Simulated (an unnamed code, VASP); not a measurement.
One calculation of Mg3TiB4, two programs

```
CELL_PARAMETERS angstrom
-2.85168 2.85168 2.85168
2.85168 -2.85168 2.85168
2.85168 2.85168 -2.85168
ATOMIC_POSITIONS crystal
Mg 0.00000 0.50000 0.50000
Mg 0.50000 0.00000 0.50000
Mg 0.50000 0.50000 0.00000
Ti 0.00000 0.00000 0.00000
B 0.50000 0.00000 0.00000
B 0.00000 0.50000 0.00000
B 0.00000 0.00000 0.50000
B 0.50000 0.50000 0.50000
```

Alike in both runs: functional PBE; k mesh 4 × 4 × 4; occupations gaussian, width 0.1 eV; no spin polarisation.

The unnamed code relaxed the structure, and its values are those at the end. VASP's run is a single point on that final structure, the one shown.

|  | VASP | unnamed code |
| --- | --- | --- |
| version | VASP 6.6.1 | unnamed code |
| potentials or method | VASP PAW PBE potentials, release 64 (Mg, Ti_sv, B) | scalar-relativistic, plane waves, PAW |
| plane-wave cutoff (eV) | 520 | 420 |
| valence electrons in the cell | 30 | 54 |

The unnamed code gave:

| Quantity | Value |
| --- | --- |
| gap on the k mesh at the Fermi level (eV) | none |
| pressure (GPa) | 0.1 |

Estimate VASP's values.

gap on the k mesh at the Fermi level (eV): none; pressure (GPa): 0.0.

A gap of «none» marks a metal or a gap that the smearing closes. VASP's potentials hold 30 valence electrons a cell and the unnamed code's 54, so a difference there can come from the potentials and not from the codes.

The k mesh is coarse, so the values compare programs but aren't converged.

Time and hardware:

|  | unnamed code | VASP |
| --- | --- | --- |
| wall time | 5.3 s | not given |
| run on | 1 thread | 1 core |
| processor | Arm Neoverse V2 | Intel Xeon 8259CL |
| launch command | `dft run input.yaml --threads 1 --pin off --max-ram 2048MiB --backend cpu --events-out ev --progress --plain --runs-dir out` | `mpirun -np 1 vasp_std > vasp.out` |

Each time is that of a single run on a host shared with other jobs, which can slow it. The unnamed code's time covers its whole relaxation, of 3 steps. The unnamed code was a development build.
